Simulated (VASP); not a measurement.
# Nb2N in VASP: relaxation of the atoms with PBE+D3(BJ)

Aim: the relaxation of the atoms of Nb2N with PBE+D3(BJ).

Program: VASP 6.6.1. These are calculated values, not measurements. Logs are shortened: lines on timing, memory, paths and dates and some standing lists are left out, and cuts for length are marked.

## Step 1: The cell of the first run

The cell holds a slab with vacuum, 3 atoms: a = 3.240 Å, b = 3.240 Å, c = 30.000 Å, α = 90.00°, β = 90.00°, γ = 120.00°.

## Step 2: Relaxation of the atoms, PBE+D3(BJ) (biaxial strain +0.040)

Input file INCAR:

```
PREC = Accurate
ENCUT = 520
EDIFF = 1E-7
ISMEAR = 0
SIGMA = 0.1
LREAL = F
LASPH = T
NELM = 120
ALGO = Normal
ISIF = 2
LWAVE = F
LCHARG = F
LDIPOL = T
IDIPOL = 3
DIPOL = 0.5 0.5 0.500
GGA = PE
IVDW = 12
IBRION = 2
NSW = 60
EDIFFG = -0.01
GGA_COMPAT = F
NELMIN = 4
NELMDL = -8
```

Input file KPOINTS:

```
regular mesh
0
Gamma
  15 15 1
```

Input file POSCAR:

```
Nb2N
1.0
    3.2397761831      0.0000000000      0.0000000000
   -1.6198880915      2.8057284771      0.0000000000
    0.0000000000      0.0000000000     30.0000000000
Nb N
2 1
Direct
    0.3333333333      0.6666666667      0.5377452427
    0.6666666667      0.3333333333      0.4622547573
    0.0000000000      0.0000000000      0.5000000000
```

Potentials or basis: VASP PAW PBE potentials, release 64 (Nb_sv, N).

Command:

```
$ cat potpaw_PBE.64/Nb_sv/POTCAR potpaw_PBE.64/N/POTCAR > POTCAR
$ mpirun -np 1 vasp_std > vasp.out
```

OUTCAR:

```text
PREC = Accurate
   ENCUT = 520
   EDIFF = 1E-7
   ISMEAR = 0
   LREAL = F
   LASPH = T
   NELM = 120
   ISIF = 2
   GGA = PE
   IVDW = 12
   IBRION = 2
   NSW = 60
   EDIFFG = -0.01
   NELMIN = 4
   NELMDL = -8
 IVDW          = 12

 ion  position               nearest neighbor table
   1  0.333  0.667  0.538-   3 2.19   3 2.19   3 2.19   2 2.94   2 2.94   2 2.94
   2  0.667  0.333  0.462-   3 2.19   3 2.19   3 2.19   1 2.94   1 2.94   1 2.94
   3  0.000  0.000  0.500-   1 2.19   2 2.19   1 2.19   2 2.19   2 2.19   1 2.19

  LATTYP: Found a hexagonal cell.
 ALAT       =     3.2397761831
 C/A-ratio  =     9.2598989265

  Lattice vectors:

 A1 = (   3.2397761831,   0.0000000000,   0.0000000000)
 A2 = (  -1.6198880915,   2.8057284771,   0.0000000000)
 A3 = (   0.0000000000,   0.0000000000,  30.0000000000)

Analysis of symmetry for initial positions (statically):
=====================================================================
 Subroutine PRICEL returns:
 Original cell was already a primitive cell.

 Routine SETGRP: Setting up the symmetry group for a
 hexagonal supercell.

 Subroutine GETGRP returns: Found 12 space group operations
 (whereof 12 operations were pure point group operations)
 out of a pool of 24 trial point group operations.

The static configuration has the point symmetry D_3d.

Analysis of symmetry for dynamics (positions and initial velocities):
=====================================================================
 Subroutine PRICEL returns:
 Original cell was already a primitive cell.

 Routine SETGRP: Setting up the symmetry group for a
 hexagonal supercell.

 Subroutine GETGRP returns: Found 12 space group operations
 (whereof 12 operations were pure point group operations)
 out of a pool of 24 trial point group operations.

The dynamic configuration has the point symmetry D_3d.

 Subroutine INISYM returns: Found 12 space group operations
 (whereof 12 operations are pure point group operations),
 and found     1 'primitive' translations

----------------------------------------------------------------------------------------

                                     Primitive cell

  volume of cell :     272.6980

  direct lattice vectors                    reciprocal lattice vectors
     3.239776183  0.000000000  0.000000000     0.308663298  0.178206838  0.000000000
    -1.619888092  2.805728477  0.000000000     0.000000000  0.356413676  0.000000000
     0.000000000  0.000000000 30.000000000     0.000000000  0.000000000  0.033333333

  length of vectors
     3.239776183  3.239776183 30.000000000     0.356413676  0.356413676  0.033333333

  position of ions in fractional coordinates (direct lattice)
     0.333333333  0.666666667  0.537745243
     0.666666667  0.333333333  0.462254757
     0.000000000  0.000000000  0.500000000

  ion indices of the primitive-cell ions
   primitive index   ion index
                 1           1
                 2           2
                 3           3

----------------------------------------------------------------------------------------

 KPOINTS: regular mesh

Automatic generation of k-mesh.
 Grid dimensions read from file:
 generate k-points for:   15   15    1

 Generating k-lattice:

  Cartesian coordinates                     Fractional coordinates (reciprocal lattice)
     0.020577553  0.011880456  0.000000000     0.066666667 -0.000000000  0.000000000
     0.000000000  0.023760912  0.000000000     0.000000000  0.066666667  0.000000000
     0.000000000  0.000000000  0.033333333     0.000000000  0.000000000  1.000000000

  Length of vectors
     0.023760912  0.023760912  0.033333333

  Shift w.r.t. Gamma in fractional coordinates (k-lattice)
     0.000000000  0.000000000  0.000000000

 Subroutine IBZKPT returns following result:
 ===========================================

 Found     27 irreducible k-points:

 Following reciprocal coordinates:
            Coordinates               Weight
  0.000000  0.000000  0.000000      1.000000
  0.066667  0.000000  0.000000      6.000000
  0.133333  0.000000  0.000000      6.000000
  0.200000  0.000000  0.000000      6.000000
  0.266667  0.000000  0.000000      6.000000
  0.333333  0.000000  0.000000      6.000000
[... 16 lines left out ...]
  0.333333  0.200000  0.000000     12.000000
  0.400000  0.200000  0.000000      6.000000
 [... further k-points ...]
   k-points           NKPTS =     27   k-points in BZ     NKDIM =     27   number of bands    NBANDS=     19
   number of dos      NEDOS =    301   number of ions     NIONS =      3
   total plane-waves  NPLWV = 129024
   dimension x,y,z NGX =    24 NGY =   24 NGZ =  224
   dimension x,y,z NGXF=    48 NGYF=   48 NGZF=  448
   ions per type =               2   1
   NGX,Y,Z   is equivalent  to a cutoff of  12.32, 12.32, 12.41 a.u.
   NGXF,Y,Z  is equivalent  to a cutoff of  24.63, 24.63, 24.83 a.u.
 SYSTEM =  unknown system
   PREC   = accura    normal or accurate (medium, high low for compatibility)
   ISTART =      0    job   : 0-new  1-cont  2-samecut
   ICHARG =      2    charge: 1-file 2-atom 10-const
   ISPIN  =      1    spin polarized calculation?
   LNONCOLLINEAR =      F non collinear calculations
   LSORBIT =      F    spin-orbit coupling
   LASPH  =      T    aspherical Exc in radial PAW
   ENCUT  =  520.0 eV  38.22 Ry    6.18 a.u.   6.02  6.02 55.78*2*pi/ulx,y,z
   NELM   =    120;   NELMIN=  4; NELMDL= -8     # of ELM steps
   EDIFF  = 0.1E-06   stopping-criterion for ELM
   LREAL  =      F    real-space projection
   EDIFFG = -.1E-01   stopping-criterion for IOM
   NSW    =     60    number of steps for IOM
   IBRION =      2    ionic relax: 0-MD 1-quasi-New 2-CG
   NFREE  =      1    steps in history (QN), initial steepest desc. (CG)
   ISIF   =      2    stress and relaxation
   ISYM   =      2    0-nonsym 1-usesym 2-fastsym
   POTIM  = 0.5000    time-step for ionic-motion
   TEBEG  =    0.0;   TEEND  =   0.0 temperature during run
   PSTRESS=    0.0 pullay stress
   NELECT =      31.0000    total number of electrons
   NUPDOWN=      -1.0000    fix difference up-down
   EMIN   =  10.00;   EMAX   =-10.00  energy-range for DOS
   EFERMI =   0.00;   METHOD = LEGACY
   ISMEAR =     0;   SIGMA  =   0.10  broadening in eV -4-tet -1-fermi 0-gaus
   EFERMI_NEDOS =   21; number of points for ismear=-14 and -15
   IALGO  =     38    algorithm
   IMIX   =      4    mixing-type and parameters
     AMIX     =   0.40;   BMIX     =  1.00
     AMIX_MAG =   1.60;   BMIX_MAG =  1.00
  volume/ion in A,a.u.               =      90.90       613.42
  Fermi-wavevector in a.u.,A,eV,Ry     =   0.793052  1.498650  8.557123  0.628931
  Thomas-Fermi vector in A             =   1.898911
   LORBIT       =      0    0 simple, 1 ext, 2 COOP (PROOUT), +10 PAW based schemes
   GGA     = PE    functional components
   LHFCALC =     F    Hartree Fock is set to
   AEXX    =    0.0000 exact exchange contribution
   IVDW    =    12    specifies the selected vdW correction
   LEPSILON=     F    determine dielectric tensor
   LRPA    =     F    only Hartree local field effects (RPA)
 conjugate gradient relaxation of ions
 non-spin polarized calculation
 Gauss-broadening in eV      SIGMA  =   0.10
  energy-cutoff  :      520.00
  volume of cell :      272.70
 maximum number of plane-waves:      7452
   NGX = 13   NGY = 13   NGZ =111

 dipolmoment           0.000000      0.000000     -0.000000 electrons x Angstroem

--------------------------------------- Ionic step        1  -------------------------------------------

 number of electron      31.0000005 magnetization

 Free energy of the ion-electron system (eV)
  ---------------------------------------------------
  ext. energy  EPLUGINS =         0.00000000
  ---------------------------------------------------
  free energy    TOTEN  =       -28.36531836 eV

  energy without entropy =      -28.35580799  energy(sigma->0) =      -28.36056317

------------------------ aborting loop because EDIFF is reached ----------------------------------------

 Edisp (eV)   -0.88371

 E8    (eV) :    -0.4229

  FORCE on cell =-STRESS in cart. coord.  units (eV):
  Direction    XX          YY          ZZ          XY          YZ          ZX
  --------------------------------------------------------------------------------------
  -------------------------------------------------------------------------------------
  Total      -6.04389    -6.04389    -2.60254    -0.00000    -0.00000     0.00000
  in kB     -35.50953   -35.50953   -15.29063    -0.00000    -0.00000     0.00000
  external pressure =      -28.77 kB  Pullay stress =        0.00 kB
[... 104 lines left out ...]
  energy  without entropy=      -29.3152566049  energy(sigma->0) =      -29.32106750

--------------------------------------- Ionic step        4  -------------------------------------------

 number of electron      31.0000003 magnetization

 dipolmoment           0.000000      0.000000      0.000000 electrons x Angstroem

 Free energy of the ion-electron system (eV)
  ---------------------------------------------------
  ext. energy  EPLUGINS =         0.00000000
  ---------------------------------------------------
  free energy    TOTEN  =       -28.43122768 eV

  energy without entropy =      -28.42037804  energy(sigma->0) =      -28.42580286

 E-fermi :  -1.9837     XC(G=0):  -2.5987

 val. band max:       -1.9890866190   @ k =   0.2000   0.0000   0.0000
 cond. band min:      -1.9576884681   @ k =   0.1333   0.0000   0.0000
 fundamental gap:      0.0313981509
 Fermi energy:        -1.9836587469

 k-point     1 :       0.0000    0.0000    0.0000
  band No.  band energies     occupation
      1     -57.6643      2.00000
      2     -57.4562      2.00000
      3     -34.2876      2.00000
      4     -33.4839      2.00000
      5     -33.4839      2.00000
      6     -33.3398      2.00000
[... 11 lines left out ...]
     18      -0.9468      0.00000
     19      -0.9468      0.00000
[... 489 lines left out ...]
      3     -34.1802      2.00000
      4     -34.0941      2.00000
      5     -33.8865      2.00000
      6     -33.4867      2.00000
[... 11 lines left out ...]
     18      -0.6492      0.00000
     19       0.4079      0.00000

 [... further k-points ...]

------------------------ aborting loop because EDIFF is reached ----------------------------------------

 vacuum level on the upper side and lower side of the slab       (xc-potential included)        -0.103        -0.103

 Edisp (eV)   -0.89580

 E8    (eV) :    -0.4293

  FORCE on cell =-STRESS in cart. coord.  units (eV):
  Direction    XX          YY          ZZ          XY          YZ          ZX
  --------------------------------------------------------------------------------------
  -------------------------------------------------------------------------------------
  Total      -2.81706    -2.81706    -0.04230    -0.00000    -0.00000     0.00000
  in kB     -16.55105   -16.55105    -0.24852    -0.00000    -0.00000     0.00000
  external pressure =      -11.12 kB  Pullay stress =        0.00 kB
[... 18 lines left out ...]
  FREE ENERGIE OF THE ION-ELECTRON SYSTEM (eV)
  ---------------------------------------------------
  free  energy   TOTEN  =       -29.3270312611 eV

  energy  without entropy=      -29.3161816219  energy(sigma->0) =      -29.32160644

 reached required accuracy - stopping structural energy minimisation

 vacuum level on the upper side and lower side of the slab         2.489         2.489
```

It took 8.5 min on 1 thread of Intel Xeon 8259CL, shared host; peak memory 0.46 GiB.

Results:

```yaml
Free_energy: -29.3270 eV
Energy_gained_by_relaxing: 26.0 meV/atom
Ionic_steps: 4
Band_gap_on_the_k_mesh: zero (an odd number of electrons rules out a gap without spin polarisation)
Dispersion_energy_per_atom: -0.299 eV
```

The path:
```csv
step,energy change (eV),largest force (eV/Å),pressure (GPa)
1,0.0000,1.1323,-2.88
2,-0.0710,0.2450,-1.75
3,-0.0779,0.0354,-1.21
4,-0.0780,0.0004,-1.11
```

Final structure:
```xyz
3
Lattice="3.2398 0.0000 0.0000 -1.6199 2.8057 0.0000 0.0000 0.0000 30.0000" Properties=species:S:1:pos:R:3 pbc="T T T"
Nb    0.0000    1.8705   16.0492
Nb    1.6199    0.9352   13.9508
N     0.0000    0.0000   15.0000
```

Caveat: the cell differs from its parent crystal (biaxial strain +0.040).

The gap in the log of VASP goes by the Fermi energy; the results here count the filled bands.